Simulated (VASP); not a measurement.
Wanted: the native input for a VASP 6.6.1 run.

```
Task                   : relaxation of cell and atoms
Functional             : PBE
Potentials or basis    : VASP PAW PBE potentials, release 64 (Mg, C)
Cutoff                 : 600 eV
k mesh                 : 12 × 12 × 8
Occupations            : gaussian, width 0.1 eV
Spin                   : no spin polarisation
Dipole correction      : no
Further INCAR settings : ALGO = Normal; EDIFF = 1e-07; IBRION = 2; EDIFFG = -0.01; NSW = 100; ISIF = 3
```

The structure of MgC6 lies in POSCAR:

```
MgC6
1.0
    4.3294797200      0.0000000000      0.0000000000
   -2.1647398600      3.7494394300      0.0000000000
    0.0000000000      0.0000000000      4.6818024500
Mg C
1 6
Direct
    0.0000000000      0.0000000000      0.0000000000
    0.3328968300      0.0000000000      0.5000000000
    0.6671031700      0.0000000000      0.5000000000
    0.0000000000      0.3328968300      0.5000000000
    0.0000000000      0.6671031700      0.5000000000
    0.6671031700      0.6671031700      0.5000000000
    0.3328968300      0.3328968300      0.5000000000
```

The cell was generated, and may not be a known phase.

The input as run:

INCAR

```
SYSTEM = MgC6
  ALGO = Normal
  EDIFF = 1E-7
  EDIFFG = -0.01
  ENCUT = 600
  GGA = PE
  IBRION = 2
  ISIF = 3
  ISMEAR = 0
  LASPH = .True.
  LCHARG = .False.
  LREAL = .False.
  LWAVE = .False.
  NELM = 100
  NSW = 100
  PREC = Accurate
  SIGMA = 0.1
```

KPOINTS

```
k-points
0
Gamma
  12 12 8
  0 0 0
```

Potentials or basis: VASP PAW PBE potentials, release 64 (Mg, C).

Launch:

```bash
$ cat potpaw_PBE.64/Mg/POTCAR potpaw_PBE.64/C/POTCAR > POTCAR
$ mpirun -np 1 vasp_std > vasp.out
```

Results of the run:

| Property | Result |
| --- | --- |
| Relaxed volume | 14.05 Å³/atom |
| Relaxed cell | a = 4.269 Å, b = 4.269 Å, c = 6.231 Å, α = 90.00°, β = 90.00°, γ = 120.00° |
| Space group after relaxing (to 0.1 Å) | P6/mmm (No. 191) |
| Energy gained by relaxing | 61.1 meV/atom |
| Ionic steps | 47 |
| Pressure after relaxing | 0.0 GPa |
| Largest force after relaxing | 0.005 eV/Å |
| Band gap on the k mesh | zero (bands 13 and 14 overlap by 1.55 eV) |

Caveat: the volume moved by over 15 % at a fixed basis, so the end points are rough.

Wall time 45 min on 1 thread of Intel(R) Xeon(R) Platinum 8488C (Sapphire Rapids) (shared host), peak memory 0.32 GiB.
